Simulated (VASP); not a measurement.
# Cu: single point with PBE

Cu:

```xyz
1
Lattice="0.0000 1.8136 1.8136 1.8136 0.0000 1.8136 1.8136 1.8136 0.0000" Properties=species:S:1:pos:R:3 pbc="T T T"
Cu    0.0000    0.0000    0.0000
```

```
Program             : VASP 6.6.1
Task                : single point
Functional          : PBE
Potentials or basis : VASP PAW PBE potentials, release 64 (Cu)
Cutoff              : 600 eV
k mesh              : 10 × 10 × 10
Occupations         : gaussian, width 0.1 eV
Spin                : no spin polarisation
```

```yaml
Pressure: 1.2 GPa
Band_gap_on_the_k_mesh: zero (an odd number of electrons rules out a gap without spin polarisation)
```

Levels at points of the mesh, in eV from the Fermi level:
```tsv
k point	band 3	band 4	band 5	band 6	band 7	band 8	band 9	band 10
(0.00, 0.00, 0.00)	-2.89	-2.89	-2.08	-2.08	22.62	25.19	25.19	25.19
(0.50, 0.00, 0.00)	-2.92	-1.52	-1.52	-0.86	3.81	21.12	22.02	22.02
(0.50, 0.50, 0.00)	-1.54	-1.38	-1.38	1.61	7.15	13.11	13.11	17.58
```

Run time: 8.3 s on 1 thread of Intel Xeon 8481C (shared host), peak memory 0.13 GiB.
